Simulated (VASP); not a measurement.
# Mn (P6_3/mmc) in VASP: a series of runs, part 2 of 2

VASP 6.6.1. The steps go on from the part before.

## 3. Single point, PBEsol, collinear spin, ferromagnetic start

This run uses another cell than the first one, of 12.52 Å³/atom.

File INCAR:

```
SYSTEM = Mn
PREC = Accurate
ENCUT = 520
EDIFF = 1E-7
ISMEAR = 0
SIGMA = 0.1
LREAL = .FALSE.
LASPH = .TRUE.
NELM = 150
ALGO = Fast
ISIF = 2
LWAVE = .FALSE.
LCHARG = .TRUE.
ISPIN = 2
MAGMOM = 4 4
LORBIT = 11
LMAXMIX = 4
GGA = PS
LELF = .TRUE.
LVHAR = .TRUE.
NBANDS = 24
```

File KPOINTS:

```
Automatic mesh
0
G
  6 6 4
  0 0 0
```

File POSCAR:

```
Mn
1.0
    2.6339095859      0.0000000000      0.0000000000
   -1.3169547929      2.2810326127      0.0000000000
    0.0000000000      0.0000000000      4.1691170161
Mn
2
Direct
    0.3333333333      0.6666666667      0.2500000000
    0.6666666667      0.3333333333      0.7500000000
```

Potentials or basis: VASP PAW PBE potentials, release 64 (Mn_pv).

Command:

```sh
$ cat potpaw_PBE.64/Mn_pv/POTCAR > POTCAR
$ mpirun -np 1 vasp_std > vasp.out
```

OUTCAR:

```text
SYSTEM = Mn
   PREC = Accurate
   ENCUT = 520
   EDIFF = 1E-7
   ISMEAR = 0
   LREAL = .FALSE.
   LASPH = .TRUE.
   NELM = 150
   ISIF = 2
   ISPIN = 2
   LORBIT = 11
   GGA = PS

 ion  position               nearest neighbor table
   1  0.333  0.667  0.250-   2 2.58   2 2.58   2 2.58   2 2.58   2 2.58   2 2.58
   2  0.667  0.333  0.750-   1 2.58   1 2.58   1 2.58   1 2.58   1 2.58   1 2.58

  LATTYP: Found a hexagonal cell.
 ALAT       =     2.6339095859
 C/A-ratio  =     1.5828626155

  Lattice vectors:

 A1 = (   2.6339095859,   0.0000000000,   0.0000000000)
 A2 = (  -1.3169547929,   2.2810326127,   0.0000000000)
 A3 = (   0.0000000000,   0.0000000000,   4.1691170161)

Analysis of symmetry for initial positions (statically):
=====================================================================
 Subroutine PRICEL returns:
 Original cell was already a primitive cell.

 Routine SETGRP: Setting up the symmetry group for a
 hexagonal supercell.

 Subroutine GETGRP returns: Found 24 space group operations
 (whereof 12 operations were pure point group operations)
 out of a pool of 24 trial point group operations.
[... 1325 lines left out ...]
     23      30.4261      0.00000
     24      30.4294      0.00000

------------------------ aborting loop because EDIFF is reached ----------------------------------------

  FORCE on cell =-STRESS in cart. coord.  units (eV):
  Direction    XX          YY          ZZ          XY          YZ          ZX
  --------------------------------------------------------------------------------------
  -------------------------------------------------------------------------------------
  Total       -6.3118339     -6.3118339     -5.4821895     -0.0000000      0.0000000      0.0000000
  in kB     -403.7287741   -403.7287741   -350.6615761     -0.0000000      0.0000000      0.0000000
  external PRESSURE =    -386.0397081 kB  Pullay stress =       0.0000000 kB

 VOLUME and BASIS-vectors are now :
 -----------------------------------------------------------------------------
  energy-cutoff  :      520.00
  volume of cell :       25.05
      direct lattice vectors                 reciprocal lattice vectors
     2.633909586  0.000000000  0.000000000     0.379663754  0.219198970  0.000000000
    -1.316954793  2.281032613  0.000000000     0.000000000  0.438397941  0.000000000
     0.000000000  0.000000000  4.169117016     0.000000000  0.000000000  0.239858943

 POSITION                                       TOTAL-FORCE (eV/Angst)
 -----------------------------------------------------------------------------------
     -0.00000      1.52069      1.04228         0.000000      0.000000      0.000000
      1.31695      0.76034      3.12684        -0.000000     -0.000000      0.000000
 -----------------------------------------------------------------------------------
    total drift:                                0.000000     -0.000000      0.000000

  FREE ENERGIE OF THE ION-ELECTRON SYSTEM (eV)
  ---------------------------------------------------
  free  energy   TOTEN  =       -18.7845735445 eV

  energy  without entropy=      -18.7680324957  energy(sigma->0) =      -18.77630302

 total charge

# of ion       s       p       d       tot
------------------------------------------
    1        0.374   6.316   5.030  11.720
    2        0.374   6.316   5.030  11.720
--------------------------------------------------
tot          0.749  12.631  10.060  23.440

 magnetization (x)

# of ion       s       p       d       tot
------------------------------------------
    1       -0.000  -0.000   0.001   0.001
    2       -0.000  -0.000   0.001   0.001
--------------------------------------------------
tot         -0.000  -0.000   0.001   0.001
```

Run time: 3.4 min. Hardware: 1 thread of Intel Xeon 8259CL, shared host; peak memory 0.15 GiB.

Results:

```
Free energy                                           : -18.7846 eV
Pressure                                              : -38.6 GPa
Band gap on the k mesh                                : zero (filled and empty bands overlap)
Net moment                                            : 0.00 μB per cell
Valence electrons inside the program's atomic spheres : Mn 11.72
```

Stress tensor (GPa, compression positive):
```
-40.37   0.00   0.00
  0.00 -40.37   0.00
  0.00   0.00 -35.07
```

Caveat: the k points lie up to 0.46 Å⁻¹ apart, too coarse for converged energies and pressures of a metal; the PAW data sets were made with another functional, which shifts forces and pressure a little.

## 4. Single point, PBEsol

File INCAR:

```
SYSTEM = Mn
  PREC = Accurate
  ENCUT = 520
  EDIFF = 1E-6
  ISMEAR = 0
  SIGMA = 0.1
  LREAL = .FALSE.
  LASPH = .TRUE.
  NELM = 60
  ALGO = Fast
  ISIF = 2
  LWAVE = .FALSE.
  LCHARG = .FALSE.
  GGA = PS
  NBANDS = 20
```

File KPOINTS:

```
Automatic mesh
0
G
  18 18 10
  0 0 0
```

File POSCAR:

```
Mn
1.0
    2.4515523034      0.0000000000      0.0000000000
   -1.2257761517      2.1231065735      0.0000000000
    0.0000000000      0.0000000000      3.9655154263
Mn
2
Direct
    0.3333333333      0.6666666667      0.2500000000
    0.6666666667      0.3333333333      0.7500000000
```

Command:

```sh
$ cat potpaw_PBE.64/Mn_pv/POTCAR > POTCAR
$ mpirun -np 1 vasp_std > vasp.out
```

It took 2.1 min on 1 thread of Intel Xeon 8259CL, shared host; peak memory 0.18 GiB.

It converged, with:

```yaml
Free_energy: -19.4208 eV
Pressure: -0.2 GPa
Band_gap_on_the_k_mesh: zero (bands 13 and 14 overlap by 2.30 eV)
```

Stress tensor (GPa, compression positive):
```
-0.10  0.00  0.00
 0.00 -0.10  0.00
 0.00  0.00 -0.27
```

Levels at points of the mesh, in eV from the Fermi level:
| k point | band 10 | band 11 | band 12 | band 13 | band 14 | band 15 | band 16 | band 17 |
| --- | --- | --- | --- | --- | --- | --- | --- | --- |
| (0.00, 0.00, 0.00) | -1.00 | -1.00 | -0.50 | -0.50 | 0.05 | 0.05 | 0.80 | 1.71 |
| (0.50, 0.00, 0.00) | -1.37 | -1.23 | -0.97 | -0.43 | 1.94 | 2.09 | 2.17 | 3.79 |
| (0.00, 0.00, 0.50) | -1.61 | -1.09 | -1.09 | -1.09 | -1.09 | 1.27 | 1.27 | 1.27 |
| (0.50, 0.00, 0.50) | -2.79 | 0.20 | 0.20 | 0.92 | 0.92 | 2.08 | 2.08 | 3.35 |

Caveat: the PAW data sets were made with another functional, which shifts forces and pressure a little; the run has no spin polarisation. Spin polarisation is off, so any magnetic state and its effect on volume and gap are missing.

## 5. Relaxation of cell and atoms, PBEsol

This run uses another cell than the first one, of 12.52 Å³/atom.

File INCAR:

```
PREC     = Accurate       # precision mode
ENCUT    = 600            # plane-wave cutoff, eV
EDIFF    = 1E-6           # SCF threshold, eV
ISMEAR   = 0              # smearing method
SIGMA    = 0.1            # smearing width, eV
LREAL    = False          # projectors in reciprocal space
LASPH    = True           # aspherical terms in the spheres
NELM     = 80             # most SCF steps
ALGO     = Normal         # electronic algorithm
ISIF     = 3              # what is computed and relaxed
LWAVE    = False          # write WAVECAR
LCHARG   = False          # write CHGCAR
GGA      = PS             # functional
IBRION   = 2              # ionic algorithm
NSW      = 80             # ionic steps
EDIFFG   = -0.05          # ionic threshold
```

File KPOINTS:

```
regular mesh
0
Gamma
  12 12 6
```

File POSCAR:

```
Mn
1.0
    2.6339095859      0.0000000000      0.0000000000
   -1.3169547929      2.2810326127      0.0000000000
    0.0000000000      0.0000000000      4.1691170161
Mn
2
Direct
    0.3333333333      0.6666666667      0.2500000000
    0.6666666667      0.3333333333      0.7500000000
```

Command:

```sh
$ cat potpaw_PBE.64/Mn_pv/POTCAR > POTCAR
$ mpirun -np 1 vasp_std > vasp.out
```

Run time: 3.3 min. Hardware: 1 thread of Intel Xeon 8259CL, shared host; peak memory 0.19 GiB.

Results (log left out):

| Quantity | Value |
| --- | --- |
| Free energy | -19.4202 eV |
| Relaxed volume | 10.31 Å³/atom |
| Relaxed cell | a = 2.450 Å, b = 2.450 Å, c = 3.968 Å, α = 90.00°, β = 90.00°, γ = 120.00° |
| Space group after relaxing (to 0.1 Å) | P6_3/mmc (No. 194) |
| Pressure after relaxing | 0.2 GPa |
| Band gap on the k mesh | zero (bands 13 and 14 overlap by 2.14 eV) |

Final structure:
```
Mn
1.0
     2.44972    0.00000    0.00000
    -1.22486    2.12152    0.00000
     0.00000    0.00000    3.96786
Mn
2
Direct
  0.33333 0.66667 0.25000
  0.66667 0.33333 0.75000
```

Levels at points of the mesh, in eV from the Fermi level:
| k point | band 9 | band 10 | band 11 | band 12 | band 13 | band 14 | band 15 | band 16 | band 17 |
| --- | --- | --- | --- | --- | --- | --- | --- | --- | --- |
| (0.00, 0.00, 0.00) | -1.03 | -1.00 | -1.00 | -0.50 | -0.50 | 0.06 | 0.06 | 0.80 | 1.71 |
| (0.50, 0.00, 0.00) | -3.89 | -1.36 | -1.22 | -0.98 | -0.43 | 1.94 | 2.09 | 2.17 | 3.80 |
| (0.00, 0.00, 0.50) | -1.61 | -1.61 | -1.09 | -1.09 | -1.09 | -1.09 | 1.27 | 1.27 | 1.27 |
| (0.50, 0.00, 0.50) | -2.79 | -2.79 | 0.20 | 0.20 | 0.92 | 0.92 | 2.08 | 2.08 | 3.36 |

Caveat: the volume moved by over 15 % at a fixed basis, so the end points are rough; the PAW data sets were made with another functional, which shifts forces and pressure a little; the run has no spin polarisation.

## 6. Overview

| task | cell | k mesh | cutoff (eV) | gap on the mesh (eV) | pressure (GPa) |
| --- | --- | --- | --- | --- | --- |
| single point | a = 2.450, b = 2.450, c = 3.974 Å, angles 90.0, 90.0, 120.0°, 2 atoms | 12 × 12 × 6 | 520 | none | -0.1 |
| single point | a = 2.452, b = 2.452, c = 3.966 Å, angles 90.0, 90.0, 120.0°, 2 atoms | 18 × 18 × 10 | 520 | none | -0.2 |
| relaxation of cell and atoms | relaxed from a = 2.634, b = 2.634, c = 4.169 Å, angles 90.0, 90.0, 120.0°, 2 atoms | 12 × 12 × 6 | 600 | none | 0.2 |

Alike in all rows: level PBEsol; potentials or basis VASP PAW PBE potentials, release 64 (Mn_pv); no spin polarisation; smearing gaussian 0.1 eV.

Caveats: the PAW data sets were made with another functional, which shifts forces and pressure a little; the run has no spin polarisation; the volume moved by over 15 % at a fixed basis, so the end points are rough (at least some runs).

Absolute energies hang on the potentials; compare differences alone.
